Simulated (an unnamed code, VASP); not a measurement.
## TiSi2: VASP beside the unnamed code

```
Ti Si
1.0
     0.00000    4.11800    4.13366
     2.38650    0.00000    4.13366
     2.38650    4.11800    0.00000
Ti Si
2 4
Direct
  0.75000 0.75000 0.75000
  0.50000 0.50000 0.50000
  0.08300 0.41700 0.08300
  0.41700 0.08300 0.41700
  0.16700 0.83300 0.16700
  0.83300 0.16700 0.83300
```

Change from the starting cell: zz strain of -3 %.

Alike in both runs: task single point; functional PBE; k mesh 8 × 8 × 8; occupations fermi-dirac, width 0.08 eV; no spin polarisation.

|  | VASP | unnamed code |
| --- | --- | --- |
| version | VASP 6.6.1 | unnamed code |
| potentials or method | VASP PAW PBE potentials, release 64 (Ti_sv, Si), cutoff 520 eV | all-electron LAPW, scalar-relativistic |

|  | VASP | unnamed code | unnamed code less VASP |
| --- | --- | --- | --- |
| pressure (GPa) | 8.4 | 8.4 | +0.03 |
| traceless stress, the component that is largest in VASP (GPa) | 8.42 | 8.42 | 0.000 |
| rms of the force components (eV/Å) | 0.080 | 0.080 | -0.0004 |

Atom by atom the forces differ by 0.000 eV/Å (rms over components). The unnamed code ran all-electron here, and VASP with PAW potentials.

Time and hardware:

|  | VASP | unnamed code |
| --- | --- | --- |
| wall time | not given | 37 s |
| run on | 1 core | 2 threads |
| processor | Intel Xeon Platinum 8259CL (Skylake/Cascade Lake) | Intel Xeon Platinum 8488C (Sapphire Rapids) |
| launch command | `mpirun -np 1 vasp_std > vasp.out` | `dft run input.yaml --threads 2 --pin off --max-ram 6144MiB --backend cpu --events-out ev --progress --plain --runs-dir out` |

Each time is that of a single run on a host shared with other jobs, which can slow it. A run may also have computed things that aren't shown. The unnamed code was a development build. These times show the scale of the cost.
